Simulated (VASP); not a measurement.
Input of a VASP 6.6.1 run:

The input INCAR:

```
  PREC = Accurate
  ENCUT = 520
  EDIFF = 1E-8
  ISMEAR = -1
  SIGMA = 0.02
  LREAL = F
  LASPH = T
  NELM = 120
  ALGO = Normal
  ISIF = 2
  LWAVE = F
  LCHARG = F
  GGA = PS
  LEFG = T
  NBANDS = 15
  GGA_COMPAT = F
```

KPOINTS

```
regular mesh
0
Gamma
  12 12 10
```

POSCAR

```
TaN
1.0
    2.9379988584      0.0000000000      0.0000000000
   -1.4689994292      2.5443816477      0.0000000000
    0.0000000000      0.0000000000      2.9694900000
Ta N
1 1
Direct
    0.3333333333      0.6666666667      0.5000000000
    0.0000000000      0.0000000000      0.0000000000
```

Potentials or basis: VASP PAW PBE potentials, release 64 (Ta_pv, N).

Launch:

```sh
$ cat potpaw_PBE.64/Ta_pv/POTCAR potpaw_PBE.64/N/POTCAR > POTCAR
$ mpirun -np 1 vasp_std > vasp.out
```

**Question.** What does it give for the pressure?

**Answer.** -14.2 GPa.

**Question.** Predict the band gap on the k mesh.

**Answer.** Zero (bands 8 and 9 overlap by 0.33 eV).

Stress tensor (GPa, compression positive):
```
 -7.93   0.00   0.00
  0.00  -7.93   0.00
  0.00   0.00 -26.80
```

Caveat: the cell differs from its parent crystal (zz strain of +3 %); the stress differs along the axes, from -27 to -8 GPa; without QUAD_EFG the Cq values of the log hold for a quadrupole moment of 1 mb, not for the nuclei; the PAW data sets were made with another functional, which shifts forces and pressure a little; spin-orbit coupling is left out, which moves the levels of the heavy elements.

Timing: the VASP run behind this (2 atoms in its input) needed 25 s of wall time on one MPI rank of Intel Xeon (Emerald Rapids). The host was shared with other jobs, which can slow a run.
